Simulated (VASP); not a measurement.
# MoS2 in VASP: single point with LDA

Aim: the single point of MoS2 with LDA.

Everything below comes from runs of VASP 6.6.1. Logs are shortened: lines on timing, memory, paths and dates and some standing lists are left out, and cuts for length are marked.

## Step 1: The cell of the first run

The cell holds a sheet with vacuum, 3 atoms: a = 3.120 Å, b = 3.120 Å, c = 30.040 Å, α = 90.00°, β = 90.00°, γ = 120.00°.

## Step 2: Single point, LDA

Input file INCAR:

```
SYSTEM = MoS2
PREC = Accurate
ENCUT = 400
EDIFF = 1E-6
ISMEAR = 0
SIGMA = 0.03
LREAL = .FALSE.
LASPH = .TRUE.
NELM = 120
ALGO = Normal
ISIF = 2
LWAVE = .FALSE.
LCHARG = .TRUE.
LDIPOL = .TRUE.
IDIPOL = 3
DIPOL = 0.5 0.5 0.285
LELF = .TRUE.
LVHAR = .TRUE.
LVACPOTAV = .TRUE.
NBANDS = 20
GGA_COMPAT = .FALSE.
NELMDL = -8
```

Input file KPOINTS:

```
regular mesh
0
G
  12 12 1
  0 0 0
```

Input file POSCAR:

```
MoS2
1.0
    3.1200732314      0.0000000000      0.0000000000
   -1.5600366157      2.7020626801      0.0000000000
    0.0000000000      0.0000000000     30.0399999981
S Mo
2 1
Direct
    0.6666666667      0.3333333333      0.2332572960
    0.6666666667      0.3333333333      0.3366494950
    0.3333333333      0.6666666667      0.2849533955
```

Potentials or basis: VASP PAW LDA potentials, release 64 (S, Mo_sv).

On the command line:

```
> cat potpaw_LDA.64/S/POTCAR potpaw_LDA.64/Mo_sv/POTCAR > POTCAR
> mpirun -np 1 vasp_std > vasp.out
```

OUTCAR:

```text
SYSTEM = MoS2
   PREC = Accurate
   ENCUT = 400
   EDIFF = 1E-6
   ISMEAR = 0
   LREAL = .FALSE.
   LASPH = .TRUE.
   NELM = 120
   ISIF = 2
   NELMDL = -8

 ion  position               nearest neighbor table
   1  0.667  0.333  0.233-   3 2.38   3 2.38   3 2.38
   2  0.667  0.333  0.337-   3 2.38   3 2.38   3 2.38
   3  0.333  0.667  0.285-   1 2.38   2 2.38   1 2.38   2 2.38   1 2.38   2 2.38

  LATTYP: Found a hexagonal cell.
 ALAT       =     3.1200732314
 C/A-ratio  =     9.6279791435

  Lattice vectors:

 A1 = (   3.1200732314,   0.0000000000,   0.0000000000)
 A2 = (  -1.5600366157,   2.7020626801,   0.0000000000)
 A3 = (   0.0000000000,   0.0000000000,  30.0399999981)

Analysis of symmetry for initial positions (statically):
=====================================================================
 Subroutine PRICEL returns:
 Original cell was already a primitive cell.

 Routine SETGRP: Setting up the symmetry group for a
 hexagonal supercell.

 Subroutine GETGRP returns: Found 12 space group operations
 (whereof  6 operations were pure point group operations)
 out of a pool of 24 trial point group operations.

The static configuration has the point symmetry C_3v.
 The point group associated with its full space group is D_3h.

Analysis of symmetry for dynamics (positions and initial velocities):
=====================================================================
 Subroutine PRICEL returns:
 Original cell was already a primitive cell.

 Routine SETGRP: Setting up the symmetry group for a
 hexagonal supercell.

 Subroutine GETGRP returns: Found 12 space group operations
 (whereof  6 operations were pure point group operations)
 out of a pool of 24 trial point group operations.

The dynamic configuration has the point symmetry C_3v.
 The point group associated with its full space group is D_3h.

 Subroutine INISYM returns: Found 12 space group operations
 (whereof  6 operations are pure point group operations),
 and found     1 'primitive' translations

----------------------------------------------------------------------------------------

                                     Primitive cell

  volume of cell :     253.2562

  direct lattice vectors                    reciprocal lattice vectors
     3.120073231  0.000000000  0.000000000     0.320505298  0.185043820  0.000000000
    -1.560036616  2.702062680  0.000000000     0.000000000  0.370087640  0.000000000
     0.000000000  0.000000000 30.039999998     0.000000000  0.000000000  0.033288948

  length of vectors
     3.120073231  3.120073231 30.039999998     0.370087640  0.370087640  0.033288948

  position of ions in fractional coordinates (direct lattice)
     0.666666667  0.333333333  0.233257296
     0.666666667  0.333333333  0.336649495
     0.333333333  0.666666667  0.284953395

  ion indices of the primitive-cell ions
   primitive index   ion index
                 1           1
                 2           2
                 3           3

----------------------------------------------------------------------------------------

 KPOINTS: regular mesh

Automatic generation of k-mesh.
 Grid dimensions read from file:
 generate k-points for:   12   12    1

 Generating k-lattice:

  Cartesian coordinates                     Fractional coordinates (reciprocal lattice)
     0.026708775  0.015420318  0.000000000     0.083333333  0.000000000  0.000000000
     0.000000000  0.030840637  0.000000000     0.000000000  0.083333333  0.000000000
     0.000000000  0.000000000  0.033288948     0.000000000  0.000000000  1.000000000

  Length of vectors
     0.030840637  0.030840637  0.033288948

  Shift w.r.t. Gamma in fractional coordinates (k-lattice)
     0.000000000  0.000000000  0.000000000

 Subroutine IBZKPT returns following result:
 ===========================================

 Found     19 irreducible k-points:

 Following reciprocal coordinates:
            Coordinates               Weight
  0.000000  0.000000  0.000000      1.000000
  0.083333  0.000000  0.000000      6.000000
  0.166667  0.000000  0.000000      6.000000
  0.250000  0.000000  0.000000      6.000000
  0.333333  0.000000  0.000000      6.000000
  0.416667  0.000000  0.000000      6.000000
[... 11 lines left out ...]
  0.333333  0.250000  0.000000     12.000000
  0.333333  0.333333  0.000000      2.000000
   k-points           NKPTS =     19   k-points in BZ     NKDIM =     19   number of bands    NBANDS=     20
   number of dos      NEDOS =    301   number of ions     NIONS =      3
   total plane-waves  NPLWV =  78400
   dimension x,y,z NGX =    20 NGY =   20 NGZ =  196
   dimension x,y,z NGXF=    40 NGYF=   40 NGZF=  392
   ions per type =               2   1
   NGX,Y,Z   is equivalent  to a cutoff of  10.66, 10.66, 10.85 a.u.
   NGXF,Y,Z  is equivalent  to a cutoff of  21.31, 21.31, 21.69 a.u.
 SYSTEM =  MoS2
   PREC   = accura    normal or accurate (medium, high low for compatibility)
   ISTART =      0    job   : 0-new  1-cont  2-samecut
   ICHARG =      2    charge: 1-file 2-atom 10-const
   ISPIN  =      1    spin polarized calculation?
   LNONCOLLINEAR =      F non collinear calculations
   LSORBIT =      F    spin-orbit coupling
   LASPH  =      T    aspherical Exc in radial PAW
   ENCUT  =  400.0 eV  29.40 Ry    5.42 a.u.   5.09  5.09 48.99*2*pi/ulx,y,z
   NELM   =    120;   NELMIN=  2; NELMDL= -8     # of ELM steps
   EDIFF  = 0.1E-05   stopping-criterion for ELM
   LREAL  =      F    real-space projection
   EDIFFG = 0.1E-04   stopping-criterion for IOM
   NSW    =      0    number of steps for IOM
   IBRION =     -1    ionic relax: 0-MD 1-quasi-New 2-CG
   NFREE  =      0    steps in history (QN), initial steepest desc. (CG)
   ISIF   =      2    stress and relaxation
   ISYM   =      2    0-nonsym 1-usesym 2-fastsym
   POTIM  = 0.5000    time-step for ionic-motion
   TEBEG  =    0.0;   TEEND  =   0.0 temperature during run
   PSTRESS=    0.0 pullay stress
   NELECT =      26.0000    total number of electrons
   NUPDOWN=      -1.0000    fix difference up-down
   EMIN   =  10.00;   EMAX   =-10.00  energy-range for DOS
   EFERMI =   0.00;   METHOD = LEGACY
   ISMEAR =     0;   SIGMA  =   0.03  broadening in eV -4-tet -1-fermi 0-gaus
   EFERMI_NEDOS =   21; number of points for ismear=-14 and -15
   IALGO  =     38    algorithm
   IMIX   =      4    mixing-type and parameters
     AMIX     =   0.40;   BMIX     =  1.00
     AMIX_MAG =   1.60;   BMIX_MAG =  1.00
  volume/ion in A,a.u.               =      84.42       569.69
  Fermi-wavevector in a.u.,A,eV,Ry     =   0.766560  1.448588  7.994968  0.587614
  Thomas-Fermi vector in A             =   1.866925
   LORBIT       =      0    0 simple, 1 ext, 2 COOP (PROOUT), +10 PAW based schemes
   GGA     = CA    functional components
   LHFCALC =     F    Hartree Fock is set to
   AEXX    =    0.0000 exact exchange contribution
   IVDW    =     0    specifies the selected vdW correction
   LEPSILON=     F    determine dielectric tensor
   LRPA    =     F    only Hartree local field effects (RPA)
 non-spin polarized calculation
 Gauss-broadening in eV      SIGMA  =   0.03
  energy-cutoff  :      400.00
  volume of cell :      253.26
 maximum number of plane-waves:      4641
   NGX = 11   NGY = 11   NGZ = 97

 dipolmoment           0.000000      0.000000     -0.000007 electrons x Angstroem

 number of electron      26.0000001 magnetization

 dipolmoment           0.000000      0.000000      0.000005 electrons x Angstroem

 Free energy of the ion-electron system (eV)
  ---------------------------------------------------
  ext. energy  EPLUGINS =         0.00000000
  ---------------------------------------------------
  free energy    TOTEN  =       -24.36509319 eV

  energy without entropy =      -24.36509319  energy(sigma->0) =      -24.36509319

 E-fermi :  -3.3118     XC(G=0):  -2.6640

 val. band max:       -3.4460339568   @ k =   0.3333   0.3333   0.0000
 cond. band min:      -1.5770131316   @ k =   0.3333   0.3333   0.0000
 fundamental gap:      1.8690208253
 Fermi energy:        -3.3118327350

 k-point     1 :       0.0000    0.0000    0.0000
  band No.  band energies     occupation
      1     -63.8479      2.00000
      2     -38.2473      2.00000
      3     -37.9501      2.00000
      4     -37.9501      2.00000
      5     -17.6856      2.00000
      6     -16.2896      2.00000
[... 12 lines left out ...]
     19       2.3193      0.00000
     20       2.7489      0.00000

 k-point     2 :       0.0833    0.0000    0.0000
  band No.  band energies     occupation
      1     -63.8446      2.00000
      2     -38.2409      2.00000
      3     -37.9824      2.00000
      4     -37.9574      2.00000
      5     -17.5724      2.00000
      6     -16.2444      2.00000
[... 12 lines left out ...]
     19       2.4598      0.00000
     20       2.9018      0.00000

 k-point     3 :       0.1667    0.0000    0.0000
  band No.  band energies     occupation
      1     -63.8353      2.00000
      2     -38.2233      2.00000
      3     -38.0703      2.00000
      4     -37.9773      2.00000
      5     -17.2500      2.00000
      6     -16.1159      2.00000
[... 12 lines left out ...]
     19       2.8680      0.00000
     20       3.3315      0.00000

 k-point     4 :       0.2500    0.0000    0.0000
  band No.  band energies     occupation
      1     -63.8226      2.00000
      2     -38.1991      2.00000
      3     -38.1887      2.00000
      4     -38.0043      2.00000
      5     -16.7710      2.00000
      6     -15.9266      2.00000
[... 314 lines left out ...]
 k-point    18 :       0.3333    0.2500    0.0000
  band No.  band energies     occupation
      1     -63.7924      2.00000
      2     -38.3388      2.00000
      3     -38.1949      2.00000
      4     -38.1418      2.00000
      5     -15.3671      2.00000
      6     -15.3431      2.00000
[... 12 lines left out ...]
     19       4.8791      0.00000
     20       5.8814      0.00000

 k-point    19 :       0.3333    0.3333    0.0000
  band No.  band energies     occupation
      1     -63.7907      2.00000
      2     -38.3037      2.00000
      3     -38.2499      2.00000
      4     -38.1386      2.00000
      5     -15.2959      2.00000
      6     -15.2764      2.00000
[... 12 lines left out ...]
     19       4.1682      0.00000
     20       6.1495      0.00000

------------------------ aborting loop because EDIFF is reached ----------------------------------------

  FORCE on cell =-STRESS in cart. coord.  units (eV):
  Direction    XX          YY          ZZ          XY          YZ          ZX
  --------------------------------------------------------------------------------------
  -------------------------------------------------------------------------------------
  Total       -0.0276354     -0.0276354     -0.0536374     -0.0000000      0.0000000     -0.0000000
  in kB       -0.1748301     -0.1748301     -0.3393271     -0.0000000      0.0000000     -0.0000000
  external PRESSURE =      -0.2296624 kB  Pullay stress =       0.0000000 kB

 VOLUME and BASIS-vectors are now :
 -----------------------------------------------------------------------------
  energy-cutoff  :      400.00
  volume of cell :      253.26
      direct lattice vectors                 reciprocal lattice vectors
     3.120073231  0.000000000  0.000000000     0.320505298  0.185043820  0.000000000
    -1.560036616  2.702062680  0.000000000     0.000000000  0.370087640  0.000000000
     0.000000000  0.000000000 30.039999998     0.000000000  0.000000000  0.033288948

 POSITION                                       TOTAL-FORCE (eV/Angst)
 -----------------------------------------------------------------------------------
      1.56004      0.90069      7.00705         0.000000      0.000000     -0.013570
      1.56004      0.90069     10.11295        -0.000000      0.000000      0.013570
     -0.00000      1.80138      8.56000        -0.000000     -0.000000      0.000000
 -----------------------------------------------------------------------------------
    total drift:                                0.000001     -0.000000      0.000067

  FREE ENERGIE OF THE ION-ELECTRON SYSTEM (eV)
  ---------------------------------------------------
  free  energy   TOTEN  =       -24.3650931896 eV

  energy  without entropy=      -24.3650931896  energy(sigma->0) =      -24.36509319

 vacuum level on the upper side and lower side of the slab         2.709         2.709
```

Wall time 72 s (1 thread of Intel Xeon 8481C, shared host); peak memory 0.25 GiB.

What came out:

| Property | Result |
| --- | --- |
| Free energy | -24.3651 eV |
| Largest force | 0.014 eV/Å |
| Band gap on the k mesh | 1.87 eV |

Forces on the atoms (eV/Å):
```
S    0.000  0.000 -0.014
S    0.000  0.000  0.014
Mo   0.000  0.000  0.000
```
